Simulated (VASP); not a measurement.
Sc4PbF2:

```
CELL_PARAMETERS angstrom
5.58435 0.00000 0.00000
-2.79217 4.83619 0.00000
0.00000 0.00000 5.30672
ATOMIC_POSITIONS crystal
Sc 0.50000 0.00000 0.00000
Sc 0.00000 0.50000 0.00000
Sc 0.50000 0.50000 0.00000
Sc 0.00000 0.00000 0.50000
Pb 0.00000 0.00000 0.00000
F 0.33333 0.66667 0.00000
F 0.66667 0.33333 0.00000
```

The cell was generated, and may not be a known phase.

- Program: VASP 6.6.1
- Task: relaxation of cell and atoms
- Functional: PBE
- Potentials or basis: VASP PAW PBE potentials, release 64 (Sc_sv, Pb_d, F)
- Cutoff: 600 eV
- k mesh: 6 × 6 × 4
- Occupations: gaussian, width 0.1 eV
- Spin: no spin polarisation

At the start: pressure 71.1 GPa; volume 20.47 Å³/atom.

Task: How do energy, volume and symmetry change on relaxing?

Result: Over 9 steps the energy falls by 2252.5 meV/atom and the volume is 31.75 Å³/atom (+55.1 %); space group P6/mmm (No. 191, to 0.1 Å) before and after.

The path:
| step | energy change (eV) | largest force (eV/Å) | pressure (GPa) | volume (Å³) |
| --- | --- | --- | --- | --- |
| 1 | 0.0000 | 0.0000 | 71.10 | 143.32 |
| 2 | -0.0678 | 0.0000 | -15.60 | 398.74 |
| 3 | -15.4107 | 0.0000 | -3.76 | 238.88 |
| 4 | -15.6645 | 0.0000 | -2.00 | 229.73 |
| 5 | -15.7615 | 0.0000 | 0.39 | 219.68 |
| 6 | -15.7603 | 0.0000 | -0.05 | 221.39 |
| 7 | -15.7663 | 0.0000 | 0.21 | 221.09 |
| 8 | -15.7663 | 0.0000 | 0.22 | 221.09 |
| 9 | -15.7672 | 0.0000 | 0.00 | 222.26 |

Final structure:
```yaml
crystal:
  lattice:
    - [6.87899, 0.00000, 0.00000]
    - [-3.43950, 5.95738, 0.00000]
    - [0.00000, 0.00000, 5.42346]
  atoms:
    - { symbol: Sc, position: [0.50000, 0.00000, 0.00000] }
    - { symbol: Sc, position: [0.00000, 0.50000, 0.00000] }
    - { symbol: Sc, position: [0.50000, 0.50000, 0.00000] }
    - { symbol: Sc, position: [0.00000, 0.00000, 0.50000] }
    - { symbol: Pb, position: [0.00000, 0.00000, 0.00000] }
    - { symbol: F, position: [0.33333, 0.66667, 0.00000] }
    - { symbol: F, position: [0.66667, 0.33333, 0.00000] }
```

Caveat: the volume moved by over 15 % at a fixed basis, so the end points are rough.

Time and hardware: the PBE cell relaxation behind this (7 atoms in its input) needed 15 min of wall time on one MPI rank of Intel Xeon Platinum 8559C (Emerald Rapids). The command was `mpirun -np 1 vasp_std > vasp.out`. The host was shared with other jobs, which can slow a run.
